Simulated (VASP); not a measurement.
Wanted: the native input for a VASP 6.6.1 run.

```yaml
Task: relaxation of cell and atoms
Functional: PBEsol
Potentials_or_basis: VASP PAW PBE potentials, release 64 (Pb_d)
Cutoff: 500 eV
k_mesh: 12 × 12 × 12
Occupations: methfessel-paxton, width 0.15 eV
Spin: no spin polarisation
Target_pressure: 6 GPa
Dipole_correction: no
Further_INCAR_settings: ALGO = Normal; EDIFF = 1e-07; IBRION = 2; EDIFFG = -0.03; NSW = 100; ISIF = 3
```

The structure of Pb lies in POSCAR:

```
Pb
1.0
   -1.9796600000      1.9796600000      1.9796600000
    1.9796600000     -1.9796600000      1.9796600000
    1.9796600000      1.9796600000     -1.9796600000
Pb
1
Direct
    0.0000000000      0.0000000000      0.0000000000
```

This isn't the form of Pb at room conditions, which is fcc.

The input as run:

INCAR

```
  ALGO = Normal
  EDIFF = 1E-7
  EDIFFG = -0.03
  ENCUT = 500
  GGA = PS
  GGA_COMPAT = False
  IBRION = 2
  ISIF = 3
  ISMEAR = 1
  LASPH = True
  LCHARG = False
  LREAL = False
  LWAVE = False
  NELM = 120
  NELMIN = 4
  NSW = 100
  PREC = Accurate
  PSTRESS = 60.0
  SIGMA = 0.15
```

KPOINTS

```
k-points
0
Gamma
  12 12 12
```

Potentials or basis: VASP PAW PBE potentials, release 64 (Pb_d).

Command:

```sh
$ cat potpaw_PBE.64/Pb_d/POTCAR > POTCAR
$ mpirun -np 1 vasp_std > vasp.out
```

It gave:

```json
{"Relaxed volume": "27.03 Å³/atom", "Relaxed cell": "a = 3.275 Å, b = 3.275 Å, c = 3.275 Å, α = 109.47°, β = 109.47°, γ = 109.47°", "Space group after relaxing (to 0.1 Å)": "Im-3m (No. 229)", "Energy change on relaxing (the run minimises the enthalpy)": "+42.6 meV/atom", "Ionic steps": "3", "Pressure after relaxing": "5.9 GPa", "Band gap on the k mesh": "zero (bands 7 and 8 overlap by 11.12 eV)"}
```

Caveat: the cell is relaxed towards a set pressure, so the run minimises the enthalpy, not the energy; the PAW data sets were made with another functional, which shifts forces and pressure a little; spin-orbit coupling is left out, which moves the levels of the heavy elements.

It took 46 s on 1 thread of Intel Xeon 8481C (shared host), peak memory 0.17 GiB.
